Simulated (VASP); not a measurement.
# CoO: single point with r2SCAN+U

Crystal: CoO.

```
Co O
1.0
     2.55931    0.00000    0.00000
     0.00000    2.55931    0.00000
     0.00000    0.00000    2.55931
Co O
1 1
Cartesian
  0.0000 0.0000 0.0000
  1.2797 1.2797 1.2797
```

- Program: VASP 6.6.1
- Task: single point
- Functional: r2SCAN
- Potentials or basis: VASP PAW PBE potentials, release 64 (Co, O)
- Cutoff: 520 eV
- k mesh: 10 × 10 × 10
- Occupations: gaussian, width 0.02 eV
- Spin: no spin polarisation
- Hubbard terms: Co d U = 3.32 eV
- Dipole correction: no
- Further INCAR settings: ALGO = Normal; EDIFF = 1e-06; NBANDS = 14

```
Pressure : -10.1 GPa
```

Levels at points of the mesh, in eV from the Fermi level:
| k point | band 5 | band 6 | band 7 | band 8 | band 9 | band 10 |
| --- | --- | --- | --- | --- | --- | --- |
| (0.00, 0.00, 0.00) | -3.25 | -3.25 | -0.11 | -0.11 | -0.11 | 2.29 |
| (0.50, 0.00, 0.00) | -3.73 | -1.01 | 0.00 | 1.15 | 1.15 | 7.89 |
| (0.50, 0.50, 0.00) | -2.30 | -1.00 | -0.86 | -0.85 | -0.85 | 7.42 |
| (0.50, 0.50, 0.50) | -0.82 | -0.82 | 1.50 | 1.50 | 1.50 | 8.32 |

Eigenvalues of the final occupation matrices:
```tsv
site	spin	trace	eigenvalues
site 1 d	1	3.74	0.62 0.62 0.62 0.95 0.95
site 1 d	2	3.74	0.62 0.62 0.62 0.95 0.95
```

It took 27 s on 1 thread of AMD EPYC 9R45 96-Core Processor (Zen 5), with other jobs on the host, peak memory 0.11 GiB.

Caveat: the PAW data sets were made with another functional, which shifts forces and pressure a little; an odd number of electrons without spin polarisation forces a metal; a magnetic or distorted state may lie lower; the run has no spin polarisation; U without spin polarisation on a metal has little footing. Spin polarisation is off, so any magnetic state and its effect on volume and gap are missing.
